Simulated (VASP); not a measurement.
ZnBr2:

```xyz
3
Lattice="0.0000 3.3460 3.3460 3.3460 0.0000 3.3460 3.3460 3.3460 0.0000" Properties=species:S:1:pos:R:3 pbc="T T T"
Zn    0.0000    0.0000    0.0000
Br    1.6730    1.6730    1.6730
Br    5.0190    5.0190    5.0190
```

Base run:

```yaml
Program: VASP 6.6.1
Functional: PBE-based screened hybrid with 35 % exact exchange
Potentials_or_basis: VASP PAW PBE potentials, release 64 (Zn, Br)
Cutoff: 400 eV
k_mesh: 4 × 4 × 4
Occupations: fermi-dirac, width 0.02 eV
Spin: no spin polarisation
```

Its results: band gap on the k mesh 1.60 eV (least direct gap 2.87 eV); pressure -0.9 GPa.

Task: The run is repeated on the same cell with these changes: functional from PBE-based screened hybrid with 35 % exact exchange to PBEsol; cutoff from 400 eV to 500 eV; k mesh from 4 × 4 × 4 to 2 × 2 × 2. What comes out?

Result: Band gap on the k mesh zero (bands 13 and 14 overlap by 0.28 eV); pressure -0.3 GPa.

Several settings changed at once.

Caveats: some runs use coarse meshes; the structure was generated, so it needn't be the stable form of ZnBr2; the PAW data sets were made with another functional, which shifts forces and pressure a little; semilocal functionals underestimate gaps, and a narrow one can read as zero (at least some runs).

A k mesh can miss the band edges.

Of two timed runs behind this (inputs of 3 atoms), the shorter took 11 s of wall time and the longer 13 min, on one MPI rank of Intel Xeon 8481C. Among them: PBEsol single point, 11 s. Launch command: `mpirun -np 1 vasp_std > vasp.out`. The hosts were shared with other jobs, which can slow a run.
